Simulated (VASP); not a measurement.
# BeS (I-4m2) in VASP: single point with HSE06

Aim: the single point of BeS with HSE06.

All numbers are computed with VASP 6.6.1; they aren't measurements. Logs are shortened: lines on timing, memory, paths and dates and some standing lists are left out, and cuts for length are marked.

### Step 1. The cell of the first run

Symmetry: I-4m2, No. 119, tetragonal system. Conventional cell: a = 3.628 Å, b = 3.628 Å, c = 4.655 Å, α = 90.00°, β = 90.00°, γ = 90.00°. Within 2.9 Å of Be (site symmetry -4m2) lie 4 S at 2.16 Å. S (site symmetry -4m2) has 4 Be at 2.16 Å within 2.9 Å.

### Step 2. Single point, HSE06 (epitaxial xy strain +5.4%)

The input, POSCAR:

```
BeS
1.0
    0.0000000000      2.5652719055      2.3272799921
    2.5652719055      0.0000000000      2.3272799921
    2.5652719055      2.5652719055      0.0000000000
Be S
1 1
Direct
    0.0000000000      0.0000000000      0.0000000000
    0.2500000000      0.2500000000      0.2500000000
```

The input, INCAR.step1:

```
SYSTEM = BeS
PREC     = Accurate       ! precision mode
ENCUT    = 520            ! plane-wave cutoff, eV
EDIFF    = 1E-5           ! SCF threshold, eV
ISMEAR   = 0              ! smearing method
SIGMA    = 0.01           ! smearing width, eV
LREAL    = .False.        ! projectors in reciprocal space
LASPH    = .True.         ! aspherical terms in the spheres
NELM     = 80             ! most SCF steps
ALGO     = Normal         ! electronic algorithm
ISIF     = 2              ! what is computed and relaxed
LWAVE    = .True.         ! write WAVECAR
GGA      = PE             ! functional
NBANDS   = 11             ! bands
```

The input, INCAR.step2:

```
SYSTEM = BeS
PREC     = Accurate       ! precision mode
ENCUT    = 520            ! plane-wave cutoff, eV
EDIFF    = 1E-7           ! SCF threshold, eV
ISMEAR   = 0              ! smearing method
SIGMA    = 0.01           ! smearing width, eV
LREAL    = .False.        ! projectors in reciprocal space
LASPH    = .True.         ! aspherical terms in the spheres
NELM     = 80             ! most SCF steps
ALGO     = Normal         ! electronic algorithm
ISIF     = 2              ! what is computed and relaxed
LWAVE    = .False.        ! write WAVECAR
LCHARG   = .True.         ! write CHGCAR
GGA      = PE             ! functional
LHFCALC  = .True.         ! exact exchange
HFSCREEN = 0.2079         ! screening, 1/A
PRECFOCK = Normal       
LELF     = .True.         ! ELF
LVHAR    = .True.       
ISTART   = 1            
NBANDS   = 11             ! bands
```

The input, KPOINTS:

```
Automatic mesh
0
Gamma
  6 6 6
  0 0 0
```

Potentials or basis: VASP PAW PBE potentials, release 64 (Be, S).

Started as:

```console
$ cat potpaw_PBE.64/Be/POTCAR potpaw_PBE.64/S/POTCAR > POTCAR
$ cp INCAR.step1 INCAR
$ mpirun -np 1 vasp_std > vasp.out
$ cp INCAR.step2 INCAR
$ mpirun -np 1 vasp_std > vasp.out
```

OUTCAR:

```text
SYSTEM = BeS
   PREC = Accurate
   ENCUT = 520
   EDIFF = 1E-7
   ISMEAR = 0
   LREAL = .False.
   LASPH = .True.
   NELM = 80
   ISIF = 2
   GGA = PE
   LHFCALC = .True.
   HFSCREEN = 0.2079
   PRECFOCK = Normal
   ISTART = 1

 ion  position               nearest neighbor table
   1  0.000  0.000  0.000-   2 2.16   2 2.16   2 2.16   2 2.16
   2  0.250  0.250  0.250-   1 2.16   1 2.16   1 2.16   1 2.16

  LATTYP: Found a body centered tetragonal cell.
 ALAT       =     3.6278423199
 C/A-ratio  =     1.2830105539

  Lattice vectors:

 A1 = (   0.0000000000,  -2.5652719055,  -2.3272799921)
 A2 = (   0.0000000000,   2.5652719055,  -2.3272799921)
 A3 = (   2.5652719055,   0.0000000000,   2.3272799921)

Analysis of symmetry for initial positions (statically):
=====================================================================
 Subroutine PRICEL returns:
 Original cell was already a primitive cell.

 Routine SETGRP: Setting up the symmetry group for a
 body centered tetragonal supercell.

 Subroutine GETGRP returns: Found  8 space group operations
 (whereof  8 operations were pure point group operations)
 out of a pool of 16 trial point group operations.

The static configuration has the point symmetry D_2d.

Analysis of symmetry for dynamics (positions and initial velocities):
=====================================================================
 Subroutine PRICEL returns:
 Original cell was already a primitive cell.

 Routine SETGRP: Setting up the symmetry group for a
 body centered tetragonal supercell.

 Subroutine GETGRP returns: Found  8 space group operations
 (whereof  8 operations were pure point group operations)
 out of a pool of 16 trial point group operations.

The dynamic configuration has the point symmetry D_2d.

 Subroutine INISYM returns: Found  8 space group operations
 (whereof  8 operations are pure point group operations),
 and found     1 'primitive' translations

----------------------------------------------------------------------------------------

                                     Primitive cell

  volume of cell :      30.6299

  direct lattice vectors                    reciprocal lattice vectors
     0.000000000  2.565271905  2.327279992    -0.194911112  0.194911112  0.214843079
     2.565271905  0.000000000  2.327279992     0.194911112 -0.194911112  0.214843079
     2.565271905  2.565271905  0.000000000     0.194911112  0.194911112 -0.214843079

  length of vectors
     3.463647227  3.463647227  3.627842320     0.349482806  0.349482806  0.349482806

  position of ions in fractional coordinates (direct lattice)
     0.000000000  0.000000000  0.000000000
     0.250000000  0.250000000  0.250000000

  ion indices of the primitive-cell ions
   primitive index   ion index
                 1           1
                 2           2

----------------------------------------------------------------------------------------

 KPOINTS: Automatic mesh

Automatic generation of k-mesh.
 Grid dimensions read from file:
 generate k-points for:    6    6    6

 Generating k-lattice:

  Cartesian coordinates                     Fractional coordinates (reciprocal lattice)
    -0.032485185  0.032485185  0.035807180     0.166666667  0.000000000  0.000000000
     0.032485185 -0.032485185  0.035807180     0.000000000  0.166666667  0.000000000
     0.032485185  0.032485185 -0.035807180     0.000000000  0.000000000  0.166666667

  Length of vectors
     0.058247134  0.058247134  0.058247134

  Shift w.r.t. Gamma in fractional coordinates (k-lattice)
     0.000000000  0.000000000  0.000000000

 Subroutine IBZKPT returns following result:
 ===========================================

 Found     30 irreducible k-points:

 Following reciprocal coordinates:
            Coordinates               Weight
  0.000000  0.000000  0.000000      1.000000
  0.166667  0.000000  0.000000      8.000000
  0.333333  0.000000  0.000000      8.000000
  0.500000 -0.000000  0.000000      4.000000
  0.166667  0.166667  0.000000      2.000000
  0.333333  0.166667  0.000000      8.000000
[... 16 lines left out ...]
  0.333333  0.000000  0.333333      4.000000
  0.500000 -0.000000  0.333333     16.000000
 [... further k-points ...]
   k-points           NKPTS =     30   k-points in BZ     NKDIM =    216   number of bands    NBANDS=     11
   number of dos      NEDOS =    301   number of ions     NIONS =      2
   total plane-waves  NPLWV =  21952
   dimension x,y,z NGX =    28 NGY =   28 NGZ =   28
   dimension x,y,z NGXF=    56 NGYF=   56 NGZF=   56
   ions per type =               1   1
   NGX,Y,Z   is equivalent  to a cutoff of  13.44, 13.44, 12.83 a.u.
   NGXF,Y,Z  is equivalent  to a cutoff of  26.88, 26.88, 25.66 a.u.
 SYSTEM =  BeS
   PREC   = accura    normal or accurate (medium, high low for compatibility)
   ISTART =      1    job   : 0-new  1-cont  2-samecut
   ICHARG =      0    charge: 1-file 2-atom 10-const
   ISPIN  =      1    spin polarized calculation?
   LNONCOLLINEAR =      F non collinear calculations
   LSORBIT =      F    spin-orbit coupling
   LASPH  =      T    aspherical Exc in radial PAW
   ENCUT  =  520.0 eV  38.22 Ry    6.18 a.u.   6.44  6.44  6.75*2*pi/ulx,y,z
   NELM   =     80;   NELMIN=  2; NELMDL=  0     # of ELM steps
   EDIFF  = 0.1E-06   stopping-criterion for ELM
   LREAL  =      F    real-space projection
   EDIFFG = 0.1E-05   stopping-criterion for IOM
   NSW    =      0    number of steps for IOM
   IBRION =     -1    ionic relax: 0-MD 1-quasi-New 2-CG
   NFREE  =      0    steps in history (QN), initial steepest desc. (CG)
   ISIF   =      2    stress and relaxation
   ISYM   =      3    0-nonsym 1-usesym 2-fastsym
   POTIM  = 0.5000    time-step for ionic-motion
   TEBEG  =    0.0;   TEEND  =   0.0 temperature during run
   PSTRESS=    0.0 pullay stress
   NELECT =       8.0000    total number of electrons
   NUPDOWN=      -1.0000    fix difference up-down
   EMIN   =  10.00;   EMAX   =-10.00  energy-range for DOS
   EFERMI =   0.00;   METHOD = LEGACY
   ISMEAR =     0;   SIGMA  =   0.01  broadening in eV -4-tet -1-fermi 0-gaus
   EFERMI_NEDOS =   21; number of points for ismear=-14 and -15
   IALGO  =     38    algorithm
   IMIX   =      1    mixing-type and parameters
     AMIX     =   0.40;   BMIX     =  1.00
     AMIX_MAG =   1.60;   BMIX_MAG =  1.00
  volume/ion in A,a.u.               =      15.31       103.35
  Fermi-wavevector in a.u.,A,eV,Ry     =   1.046461  1.977524 14.899474  1.095080
  Thomas-Fermi vector in A             =   2.181300
   LORBIT       =      0    0 simple, 1 ext, 2 COOP (PROOUT), +10 PAW based schemes
   GGA     = PE    functional components
   LHFCALC =     T    Hartree Fock is set to
   PRECFOCK=normal    Normal, Fast or Accurate (Low or Medium for compatibility)
   ENCUT4O =  -1.0   cutoff for four orbital integrals eV
   NKREDX  =     1    reduce k-point grid by
   NKREDY  =     1    reduce k-point grid by
   NKREDZ  =     1    reduce k-point grid by
   AEXX    =    0.2500 exact exchange contribution
   HFSCREEN=    0.2079 screening length (either q_TF or 0.3 A-1)
   HFSCREENC=   0.2079 screening length for correlation (either q_TF or 0.3 A-1)
   ENCUTFOCK=  -1.0 apply spherical cutoff to Coloumb kernel
   IVDW    =     0    specifies the selected vdW correction
   LEPSILON=     F    determine dielectric tensor
   LRPA    =     F    only Hartree local field effects (RPA)
 non-spin polarized calculation
 Gauss-broadening in eV      SIGMA  =   0.01
  energy-cutoff  :      520.00
  volume of cell :       30.63
 maximum number of plane-waves:       839
 NGX is ok and might be reduce to    28

 number of electron       8.0000000 magnetization

 Free energy of the ion-electron system (eV)
  ---------------------------------------------------
  ext. energy  EPLUGINS =         0.00000000
  ---------------------------------------------------
  free energy    TOTEN  =       -11.29315815 eV

  energy without entropy =      -11.29315815  energy(sigma->0) =      -11.29315815

 E-fermi :   3.1626     XC(G=0):  -7.8661

 val. band max:        3.1012269928   @ k =   0.0000   0.0000   0.0000
 cond. band min:       6.6135089089   @ k =   0.5000   0.5000   0.0000
 fundamental gap:      3.5122819160
 Fermi energy:         3.1626299034

 k-point     1 :       0.0000    0.0000    0.0000
  band No.  band energies     occupation
      1     -11.7650      2.00000
      2       2.6817      2.00000
      3       2.6817      2.00000
      4       3.1012      2.00000
      5       9.2166      0.00000
      6       9.6810      0.00000
      7       9.8105      0.00000
      8       9.8105      0.00000
      9      15.8854      0.00000
     10      17.6084      0.00000
     11      18.5629      0.00000

 k-point     2 :       0.1667    0.0000    0.0000
  band No.  band energies     occupation
      1     -11.4526      2.00000
      2       0.9270      2.00000
      3       2.2906      2.00000
      4       2.7380      2.00000
      5       9.2637      0.00000
      6      10.2765      0.00000
      7      10.3176      0.00000
      8      11.5106      0.00000
      9      15.3505      0.00000
     10      16.3595      0.00000
     11      18.5560      0.00000

 k-point     3 :       0.3333    0.0000    0.0000
  band No.  band energies     occupation
      1     -10.6842      2.00000
      2      -1.7964      2.00000
      3       1.6658      2.00000
      4       2.3569      2.00000
      5       8.9761      0.00000
      6      10.3697      0.00000
      7      11.1913      0.00000
      8      14.1805      0.00000
      9      16.4602      0.00000
     10      16.8284      0.00000
     11      18.3302      0.00000
[... 267 lines left out ...]
 k-point    23 :       0.3333    0.0000    0.3333
  band No.  band energies     occupation
      1     -10.4217      2.00000
      2      -1.3535      2.00000
      3       0.8516      2.00000
      4       1.0377      2.00000
      5       7.9400      0.00000
      6       9.7757      0.00000
      7      13.4179      0.00000
      8      15.0653      0.00000
      9      16.0058      0.00000
     10      19.0193      0.00000
     11      21.2393      0.00000

 k-point    24 :       0.5000   -0.0000    0.3333
  band No.  band energies     occupation
      1      -9.9072      2.00000
      2      -2.1259      2.00000
      3      -0.2421      2.00000
      4       0.8057      2.00000
      5       8.2635      0.00000
      6      10.5161      0.00000
      7      13.7732      0.00000
      8      15.3906      0.00000
      9      17.3747      0.00000
     10      19.0481      0.00000
     11      20.5320      0.00000

 [... further k-points ...]
[... 5 lines left out ...]
  --------------------------------------------------------------------------------------
  -------------------------------------------------------------------------------------
  Total       -1.7139797     -1.7139797     -0.1560087      0.0000000      0.0000000      0.0000000
  in kB      -89.6542381    -89.6542381     -8.1604448      0.0000000      0.0000000      0.0000000
  external PRESSURE =     -62.4896403 kB  Pullay stress =       0.0000000 kB

 VOLUME and BASIS-vectors are now :
 -----------------------------------------------------------------------------
  energy-cutoff  :      520.00
  volume of cell :       30.63
      direct lattice vectors                 reciprocal lattice vectors
     0.000000000  2.565271905  2.327279992    -0.194911112  0.194911112  0.214843079
     2.565271905  0.000000000  2.327279992     0.194911112 -0.194911112  0.214843079
     2.565271905  2.565271905  0.000000000     0.194911112  0.194911112 -0.214843079

 POSITION                                       TOTAL-FORCE (eV/Angst)
 -----------------------------------------------------------------------------------
      0.00000      0.00000      0.00000         0.000000      0.000000     -0.000000
      1.28264      1.28264      1.16364        -0.000000     -0.000000      0.000000
 -----------------------------------------------------------------------------------
    total drift:                               -0.000000     -0.000000      0.000000

  FREE ENERGIE OF THE ION-ELECTRON SYSTEM (eV)
  ---------------------------------------------------
  free  energy   TOTEN  =       -11.2931581452 eV

  energy  without entropy=      -11.2931581452  energy(sigma->0) =      -11.29315815
```

Run time: 28 min. Hardware: 1 thread of Intel Xeon Platinum 8259CL at 2.50GHz (Skylake/Cascade Lake), shared host; peak memory 0.27 GiB.

What came out:

| Property | Result |
| --- | --- |
| Free energy | -11.2932 eV |
| Pressure | -6.2 GPa |
| Band gap on the k mesh | 3.51 eV (least direct gap 6.12 eV) |

Stress tensor (GPa, compression positive):
```
-8.97  0.00  0.00
 0.00 -8.97  0.00
 0.00  0.00 -0.82
```

Caveat: the cell differs from its parent crystal (epitaxial xy strain +5.4%); the stress differs along the axes, from -9 to -1 GPa; the PAW data sets were made with another functional, which shifts forces and pressure a little. A k mesh can miss the band edges.
